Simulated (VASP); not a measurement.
# ScAlN2 (P3m1) in VASP: further runs

ScAlN2 is run at these levels: r2SCAN, PBE, HSE06; tasks: single point.

All numbers are computed with VASP 6.6.1; they aren't measurements. Logs are shortened: lines on timing, memory, paths and dates and some standing lists are left out, and cuts for length are marked.

### Step 1. The cell of the first run

The structure is trigonal, space group P3m1 (No. 156). The conventional cell has a = 3.322 Å, b = 3.322 Å, c = 5.167 Å, α = 90.00°, β = 90.00°, γ = 120.00°. Within 2.5 Å of Al (site symmetry 3m) lie 4 N at 1.88 to 1.98 Å. Within 2.7 Å of Sc (site symmetry 3m) lie 4 N at 2.02 to 2.16 Å. Within 2.5 Å of N (site symmetry 3m) lie 1 Al at 1.88 Å and 3 Sc at 2.02 Å. Within 2.6 Å of N (site symmetry 3m) lie 3 Al at 1.98 Å and 1 Sc at 2.16 Å.

### Step 2. Single point, r2SCAN

File POSCAR:

```
ScAlN2
1.0
    3.3222976074      0.0000000000      0.0000000000
   -1.6611488037      2.8771941269      0.0000000000
    0.0000000000      0.0000000000      5.1666431235
Al Sc N
1 1 2
Direct
    0.3333333333      0.6666666667     -0.0010057897
    0.6666666667      0.3333333333      0.4856997081
    0.3333333333      0.6666666667      0.3620601101
    0.6666666667      0.3333333333      0.9032459716
```

File INCAR.step1:

```
SYSTEM = ScAlN2
PREC = Accurate
ENCUT = 660
ISMEAR = 0
SIGMA = 0.01
LREAL = .FALSE.
LASPH = .TRUE.
NELM = 120
NBANDS = 20
GGA = PE
ALGO = Normal
EDIFF = 1E-5
LWAVE = .TRUE.
LCHARG = .FALSE.
GGA_COMPAT = .FALSE.
```

File INCAR.step2:

```
SYSTEM = ScAlN2
PREC = Accurate
ENCUT = 660
EDIFF = 1E-6
ISMEAR = 0
SIGMA = 0.01
LREAL = .FALSE.
LASPH = .TRUE.
NELM = 120
ALGO = Normal
ISIF = 2
LWAVE = .FALSE.
LCHARG = .FALSE.
METAGGA = R2SCAN
LMIXTAU = .TRUE.
NBANDS = 20
ISTART = 1
GGA_COMPAT = .FALSE.
```

File KPOINTS:

```
Automatic mesh
0
G
  6 6 2
  0 0 0
```

Potentials or basis: VASP PAW PBE potentials, release 64 (Al, Sc_sv, N).

The run is started by

```sh
$ cat potpaw_PBE.64/Al/POTCAR potpaw_PBE.64/Sc_sv/POTCAR potpaw_PBE.64/N/POTCAR > POTCAR
$ cp INCAR.step1 INCAR
$ mpirun -np 1 vasp_std > vasp.out
$ cp INCAR.step2 INCAR
$ mpirun -np 1 vasp_std > vasp.out
```

OUTCAR:

```text
SYSTEM = ScAlN2
   PREC = Accurate
   ENCUT = 660
   EDIFF = 1E-6
   ISMEAR = 0
   LREAL = .FALSE.
   LASPH = .TRUE.
   NELM = 120
   ISIF = 2
   METAGGA = R2SCAN
   ISTART = 1

 ion  position               nearest neighbor table
   1  0.333  0.667  0.999-   3 1.88   4 1.98   4 1.98   4 1.98   2 3.16   2 3.16   2 3.16   2 3.27
                             2 3.27   2 3.27
   2  0.667  0.333  0.486-   3 2.02   3 2.02   3 2.02   4 2.16   1 3.16   1 3.16   1 3.16   1 3.27
                             1 3.27   1 3.27
   3  0.333  0.667  0.362-   1 1.88   2 2.02   2 2.02   2 2.02
   4  0.667  0.333  0.903-   1 1.98   1 1.98   1 1.98   2 2.16

  LATTYP: Found a hexagonal cell.
 ALAT       =     3.3222976074
 C/A-ratio  =     1.5551415719

  Lattice vectors:

 A1 = (   3.3222976074,   0.0000000000,   0.0000000000)
 A2 = (  -1.6611488037,   2.8771941269,   0.0000000000)
 A3 = (   0.0000000000,   0.0000000000,   5.1666431235)

Analysis of symmetry for initial positions (statically):
=====================================================================
 Subroutine PRICEL returns:
 Original cell was already a primitive cell.

 Routine SETGRP: Setting up the symmetry group for a
 hexagonal supercell.

 Subroutine GETGRP returns: Found  6 space group operations
 (whereof  6 operations were pure point group operations)
 out of a pool of 24 trial point group operations.

The static configuration has the point symmetry C_3v.

Analysis of symmetry for dynamics (positions and initial velocities):
=====================================================================
 Subroutine PRICEL returns:
 Original cell was already a primitive cell.

 Routine SETGRP: Setting up the symmetry group for a
 hexagonal supercell.

 Subroutine GETGRP returns: Found  6 space group operations
 (whereof  6 operations were pure point group operations)
 out of a pool of 24 trial point group operations.

The dynamic configuration has the point symmetry C_3v.

 Subroutine INISYM returns: Found  6 space group operations
 (whereof  6 operations are pure point group operations),
 and found     1 'primitive' translations

----------------------------------------------------------------------------------------

                                     Primitive cell

  volume of cell :      49.3874

  direct lattice vectors                    reciprocal lattice vectors
[... 78 lines left out ...]
   ENCUT  =  660.0 eV  48.51 Ry    6.96 a.u.   6.96  6.96 10.82*2*pi/ulx,y,z
   NELM   =    120;   NELMIN=  2; NELMDL=  0     # of ELM steps
   EDIFF  = 0.1E-05   stopping-criterion for ELM
   LREAL  =      F    real-space projection
   EDIFFG = 0.1E-04   stopping-criterion for IOM
   NSW    =      0    number of steps for IOM
   IBRION =     -1    ionic relax: 0-MD 1-quasi-New 2-CG
   NFREE  =      0    steps in history (QN), initial steepest desc. (CG)
   ISIF   =      2    stress and relaxation
   ISYM   =      2    0-nonsym 1-usesym 2-fastsym
   POTIM  = 0.5000    time-step for ionic-motion
   TEBEG  =    0.0;   TEEND  =   0.0 temperature during run
   PSTRESS=    0.0 pullay stress
   NELECT =      24.0000    total number of electrons
   NUPDOWN=      -1.0000    fix difference up-down
   EMIN   =  10.00;   EMAX   =-10.00  energy-range for DOS
   EFERMI =   0.00;   METHOD = LEGACY
   ISMEAR =     0;   SIGMA  =   0.01  broadening in eV -4-tet -1-fermi 0-gaus
   EFERMI_NEDOS =   21; number of points for ismear=-14 and -15
   IALGO  =     38    algorithm
   IMIX   =      4    mixing-type and parameters
     AMIX     =   0.40;   BMIX     =  1.00
     AMIX_MAG =   1.60;   BMIX_MAG =  1.00
  volume/ion in A,a.u.               =      12.35        83.32
  Fermi-wavevector in a.u.,A,eV,Ry     =   1.287083  2.432234 22.539172  1.656582
  Thomas-Fermi vector in A             =   2.419119
   LORBIT       =      0    0 simple, 1 ext, 2 COOP (PROOUT), +10 PAW based schemes
   METAGGA = R2SCAN    functional components
   LHFCALC =     F    Hartree Fock is set to
   AEXX    =    0.0000 exact exchange contribution
   IVDW    =     0    specifies the selected vdW correction
   LEPSILON=     F    determine dielectric tensor
   LRPA    =     F    only Hartree local field effects (RPA)
 non-spin polarized calculation
 Gauss-broadening in eV      SIGMA  =   0.01
  energy-cutoff  :      660.00
  volume of cell :       49.39
 maximum number of plane-waves:      1914
 NGX is ok and might be reduce to    28
   NGX = 13   NGY = 13   NGZ = 21

 number of electron      24.0000000 magnetization

 Free energy of the ion-electron system (eV)
  ---------------------------------------------------
  ext. energy  EPLUGINS =         0.00000000
  ---------------------------------------------------
  free energy    TOTEN  =       -43.05647080 eV

  energy without entropy =      -43.05647080  energy(sigma->0) =      -43.05647080

 E-fermi :   4.0590     XC(G=0): -11.2735

 val. band max:        3.9860408608   @ k =   0.3333   0.3333   0.5000
 cond. band min:       7.5786999277   @ k =   0.3333   0.3333   0.5000
 fundamental gap:      3.5926590669
 Fermi energy:         4.0589678434

 k-point     1 :       0.0000    0.0000    0.0000
  band No.  band energies     occupation
      1     -44.6559      2.00000
      2     -22.4724      2.00000
      3     -22.2625      2.00000
      4     -22.2625      2.00000
      5     -10.4967      2.00000
      6      -8.6807      2.00000
[... 311 lines left out ...]
     19      13.3350      0.00000
     20      15.8407      0.00000

------------------------ aborting loop because EDIFF is reached ----------------------------------------

  FORCE on cell =-STRESS in cart. coord.  units (eV):
  Direction    XX          YY          ZZ          XY          YZ          ZX
  --------------------------------------------------------------------------------------
  -------------------------------------------------------------------------------------
  Total        0.2119740      0.2119740      0.3753404     -0.0000000     -0.0000000      0.0000000
  in kB        6.8766527      6.8766527     12.1764225     -0.0000000     -0.0000000      0.0000000
  external PRESSURE =       8.6432426 kB  Pullay stress =       0.0000000 kB

 VOLUME and BASIS-vectors are now :
 -----------------------------------------------------------------------------
  energy-cutoff  :      660.00
  volume of cell :       49.39
      direct lattice vectors                 reciprocal lattice vectors
     3.322297607  0.000000000  0.000000000     0.300996515  0.173780419  0.000000000
    -1.661148804  2.877194127  0.000000000     0.000000000  0.347560837  0.000000000
     0.000000000  0.000000000  5.166643124     0.000000000  0.000000000  0.193549269

 POSITION                                       TOTAL-FORCE (eV/Angst)
 -----------------------------------------------------------------------------------
     -0.00000      1.91813      5.16145        -0.000000      0.000000     -0.014001
      1.66115      0.95906      2.50944         0.000000      0.000000      0.107165
     -0.00000      1.91813      1.87064        -0.000000      0.000000     -0.154194
      1.66115      0.95906      4.66675        -0.000000     -0.000000      0.061030
 -----------------------------------------------------------------------------------
    total drift:                               -0.000000      0.000000      0.003680

  FREE ENERGIE OF THE ION-ELECTRON SYSTEM (eV)
  ---------------------------------------------------
  free  energy   TOTEN  =       -43.0564708005 eV

  energy  without entropy=      -43.0564708005  energy(sigma->0) =      -43.05647080
```

OUTCAR.step1:

```text
SYSTEM = ScAlN2
   PREC = Accurate
   ENCUT = 660
   ISMEAR = 0
   LREAL = .FALSE.
   LASPH = .TRUE.
[... 541 lines left out ...]
      1.66115      0.95906      2.50944         0.000000     -0.000000      0.145340
     -0.00000      1.91813      1.87064        -0.000000      0.000000      0.004378
      1.66115      0.95906      4.66675         0.000000     -0.000000     -0.012659
 -----------------------------------------------------------------------------------
    total drift:                               -0.000000      0.000000      0.000576

  FREE ENERGIE OF THE ION-ELECTRON SYSTEM (eV)
  ---------------------------------------------------
  free  energy   TOTEN  =       -32.3616015372 eV

  energy  without entropy=      -32.3616015372  energy(sigma->0) =      -32.36160154
```

OSZICAR.step1:

```text
N       E                     dE             d eps       ncg     rms          rms(c)
DAV:   1     0.278495224273E+03    0.27850E+03   -0.13642E+04   560   0.147E+03
DAV:   2    -0.606438356935E+01   -0.28456E+03   -0.27411E+03   568   0.415E+02
DAV:   3    -0.390292671197E+02   -0.32965E+02   -0.32294E+02   840   0.134E+02
DAV:   4    -0.399991977724E+02   -0.96993E+00   -0.96791E+00   848   0.253E+01
DAV:   5    -0.400140219032E+02   -0.14824E-01   -0.14820E-01   736   0.253E+00    0.191E+01
DAV:   6    -0.324127578798E+02    0.76013E+01   -0.34351E+01   920   0.501E+01    0.730E+00
DAV:   7    -0.323997187692E+02    0.13039E-01   -0.17495E+00   824   0.126E+01    0.530E+00
DAV:   8    -0.323645050877E+02    0.35214E-01   -0.20724E-01   884   0.510E+00    0.555E-01
DAV:   9    -0.323623322365E+02    0.21729E-02   -0.10213E-02   888   0.117E+00    0.466E-01
DAV:  10    -0.323617692223E+02    0.56301E-03   -0.13241E-02   872   0.112E+00    0.175E-01
DAV:  11    -0.323616174959E+02    0.15173E-03   -0.89918E-04   780   0.237E-01    0.712E-02
DAV:  12    -0.323615998593E+02    0.17637E-04   -0.22415E-04   896   0.158E-01    0.108E-02
DAV:  13    -0.323616015372E+02   -0.16779E-05   -0.93913E-06   432   0.304E-02
   1 F= -.32361602E+02 E0= -.32361602E+02  d E =-.737684E-77
```

It took 69 s on 1 thread of AMD EPYC 7R13 (Zen 3), shared host; peak memory 0.17 GiB.

What came out:

```yaml
Free_energy: -43.0565 eV
Pressure: 0.9 GPa
Largest_force: 0.154 eV/Å
Band_gap_on_the_k_mesh: 3.59 eV
```

Forces in eV/Å, atoms in the order of the input:
```
Al   0.000  0.000 -0.014
Sc   0.000  0.000  0.107
N    0.000  0.000 -0.154
N    0.000  0.000  0.061
```

Levels at points of the mesh, in eV from the valence-band top:
```tsv
k point	band 9	band 10	band 11	band 12	band 13	band 14	band 15	band 16
(0.00, 0.00, 0.00)	-1.55	-0.64	-0.64	-0.34	3.82	5.54	5.54	7.29
(0.50, 0.00, 0.00)	-1.96	-1.54	-0.56	-0.26	4.10	5.42	6.09	6.11
(0.00, 0.00, 0.50)	-1.62	-1.42	-0.62	-0.62	5.44	5.88	5.88	6.70
(0.50, 0.00, 0.50)	-1.81	-1.73	-0.28	-0.24	4.24	5.34	6.15	6.36
```

Caveat: the k points lie up to 0.61 Å⁻¹ apart; the PAW data sets were made with another functional, which shifts forces and pressure a little.

### Step 3. Single point, r2SCAN

POSCAR is that of step 2.

File INCAR.step1:

```
ALGO = Normal
EDIFF = 1E-5
ENCUT = 660
GGA = PE
GGA_COMPAT = F
ISMEAR = 0
LASPH = T
LCHARG = F
LREAL = F
LWAVE = T
NBANDS = 20
NELM = 120
PREC = Accurate
SIGMA = 0.01
```

File INCAR.step2:

```
ALGO = Normal
EDIFF = 1E-6
ENCUT = 660
GGA_COMPAT = F
ISIF = 2
ISMEAR = 0
ISTART = 1
LASPH = T
LCHARG = F
LMIXTAU = T
LREAL = F
LWAVE = F
METAGGA = R2SCAN
NBANDS = 20
NELM = 120
PREC = Accurate
SIGMA = 0.01
```

File KPOINTS:

```
k-points
0
Gamma
  6 6 2
```

Potentials or basis: VASP PAW PBE potentials, release 64 (Al, Sc_sv, N).

The run is started by

```sh
$ cat potpaw_PBE.64/Al/POTCAR potpaw_PBE.64/Sc_sv/POTCAR potpaw_PBE.64/N/POTCAR > POTCAR
$ cp INCAR.step1 INCAR
$ mpirun -np 1 vasp_std > vasp.out
$ cp INCAR.step2 INCAR
$ mpirun -np 1 vasp_std > vasp.out
```

Wall time 68 s (1 thread of AMD EPYC 7R13 (Zen 3), shared host); peak memory 0.17 GiB.

Results (log left out):

* Free energy: -43.0565 eV
* Pressure: 0.9 GPa
* Largest force: 0.154 eV/Å
* Band gap on the k mesh: 3.59 eV

Forces on the atoms (eV/Å):
```
Al   0.000  0.000 -0.014
Sc   0.000  0.000  0.107
N    0.000  0.000 -0.154
N    0.000  0.000  0.061
```

Stress tensor (GPa, compression positive):
```
0.69 0.00 0.00
0.00 0.69 0.00
0.00 0.00 1.22
```

Levels at points of the mesh, in eV from the valence-band top:
```csv
k point,band 9,band 10,band 11,band 12,band 13,band 14,band 15,band 16
"(0.00, 0.00, 0.00)",-1.55,-0.64,-0.64,-0.34,3.82,5.54,5.54,7.29
"(0.50, 0.00, 0.00)",-1.96,-1.54,-0.56,-0.26,4.10,5.42,6.09,6.11
"(0.00, 0.00, 0.50)",-1.62,-1.42,-0.62,-0.62,5.44,5.88,5.88,6.70
"(0.50, 0.00, 0.50)",-1.81,-1.73,-0.28,-0.24,4.24,5.34,6.15,6.36
```

Caveat: the k points lie up to 0.61 Å⁻¹ apart; the PAW data sets were made with another functional, which shifts forces and pressure a little.

### Step 4. Single point, PBE

File INCAR:

```
SYSTEM = ScAlN2
PREC = Accurate
ENCUT = 600
EDIFF = 1E-6
ISMEAR = 0
SIGMA = 0.01
LREAL = .FALSE.
LASPH = .TRUE.
NELM = 120
ALGO = Normal
ISIF = 2
LWAVE = .FALSE.
LCHARG = .FALSE.
GGA = PE
NBANDS = 20
GGA_COMPAT = .FALSE.
```

File KPOINTS:

```
Automatic mesh
0
G
  9 9 4
  0 0 0
```

POSCAR is that of step 3.

The run is started by

```sh
$ cat potpaw_PBE.64/Al/POTCAR potpaw_PBE.64/Sc_sv/POTCAR potpaw_PBE.64/N/POTCAR > POTCAR
$ mpirun -np 1 vasp_std > vasp.out
```

Run time: 41 s. Hardware: 1 thread of AMD EPYC 7R13 (Zen 3), shared host; peak memory 0.18 GiB.

The run converged. Its results:

```
Free energy            : -32.3847 eV
Pressure               : 3.0 GPa
Largest force          : 0.128 eV/Å
Band gap on the k mesh : 3.20 eV
```

Forces in eV/Å, atoms in the order of the input:
```
Al   0.000  0.000 -0.128
Sc   0.000  0.000  0.079
N    0.000  0.000  0.052
N    0.000  0.000 -0.004
```

Levels at points of the mesh, in eV from the valence-band top:
```
           k point  band 8  band 9  band 10  band 11  band 12  band 13  band 14  band 15  band 16  band 17
(0.00, 0.00, 0.00)   -1.49   -1.49    -0.62    -0.62    -0.33     3.26     5.03     5.03     6.72     7.93
(0.00, 0.00, 0.50)   -1.56   -1.56    -1.43    -0.61    -0.61     4.85     5.36     5.36     6.15     7.98
```

Caveat: the cell stands under pressure; an odd mesh through Γ misses points on the zone boundary, where band edges can lie.

### Step 5. Single point, HSE06

POSCAR is that of step 4.

File INCAR.step1:

```
PREC = Accurate
ENCUT = 520
EDIFF = 1E-5
ISMEAR = 0
SIGMA = 0.01
LREAL = F
LASPH = T
NELM = 120
ALGO = Normal
ISIF = 2
LWAVE = T
LCHARG = F
GGA = PE
NBANDS = 20
GGA_COMPAT = F
```

File INCAR.step2:

```
PREC = Accurate
ENCUT = 520
EDIFF = 1E-6
ISMEAR = 0
SIGMA = 0.01
LREAL = F
LASPH = T
NELM = 120
ALGO = Normal
ISIF = 2
LWAVE = F
LCHARG = F
GGA = PE
LHFCALC = T
HFSCREEN = 0.2079
PRECFOCK = Normal
ISTART = 1
NBANDS = 20
GGA_COMPAT = F
```

File KPOINTS:

```
Automatic mesh
0
Gamma
  6 6 2
```

The run is started by

```sh
$ cat potpaw_PBE.64/Al/POTCAR potpaw_PBE.64/Sc_sv/POTCAR potpaw_PBE.64/N/POTCAR > POTCAR
$ cp INCAR.step1 INCAR
$ mpirun -np 1 vasp_std > vasp.out
$ cp INCAR.step2 INCAR
$ mpirun -np 1 vasp_std > vasp.out
```

It took 17 min on 1 thread of AMD EPYC 7R13 (Zen 3), shared host; peak memory 0.27 GiB.

Results (log left out):

```yaml
Free_energy: -38.3040 eV
Pressure: 0.0 GPa
Largest_force: 0.054 eV/Å
Band_gap_on_the_k_mesh: 4.47 eV (least direct gap 4.49 eV)
```

Forces in eV/Å, atoms in the order of the input:
```
Al   0.000  0.000  0.045
Sc   0.000  0.000  0.044
N    0.000  0.000 -0.035
N    0.000  0.000 -0.054
```

Stress tensor (GPa, compression positive):
```
-0.02  0.00  0.00
 0.00 -0.02  0.00
 0.00  0.00  0.18
```

Levels at points of the mesh, in eV from the valence-band top:
```tsv
k point	band 8	band 9	band 10	band 11	band 12	band 13	band 14	band 15	band 16	band 17
(0.00, 0.00, 0.00)	-1.64	-1.64	-0.59	-0.59	-0.34	4.47	6.72	6.72	8.34	9.35
(0.50, 0.00, 0.00)	-2.84	-2.15	-1.60	-0.57	-0.33	4.99	6.26	7.20	7.32	8.22
(0.00, 0.00, 0.50)	-1.70	-1.70	-1.54	-0.57	-0.57	6.17	7.11	7.11	7.58	9.68
(0.50, 0.00, 0.50)	-2.95	-1.87	-1.79	-0.31	-0.26	5.12	6.10	7.17	7.62	8.70
```

Caveat: the k points lie up to 0.61 Å⁻¹ apart; the PAW data sets were made with another functional, which shifts forces and pressure a little.

### Step 6. Summary

```csv
level,k mesh,cutoff (eV),grid for exact exchange (PRECFOCK),share of exact exchange,screening parameter,gap on the mesh (eV),pressure (GPa),largest force (eV/Å)
r2SCAN,6 × 6 × 2,660,-,-,-,3.59,0.9,0.15
PBE,9 × 9 × 4,600,-,-,-,3.20,3.0,0.13
HSE06,6 × 6 × 2,520,Normal,0.25,0.2079 1/Å,4.47,0.0,0.05
```

Alike in all rows: task single point; potentials or basis VASP PAW PBE potentials, release 64 (Al, Sc_sv, N); no spin polarisation; cell as given; smearing gaussian 0.01 eV.

Caveats: some runs use coarse meshes; the PAW data sets were made with another functional, which shifts forces and pressure a little (at least some runs); the cell stands under pressure (at least some runs); an odd mesh through Γ misses points on the zone boundary, where band edges can lie (at least some runs).

Total energies depend on the potentials used, so only differences within one code and one set of settings carry meaning.
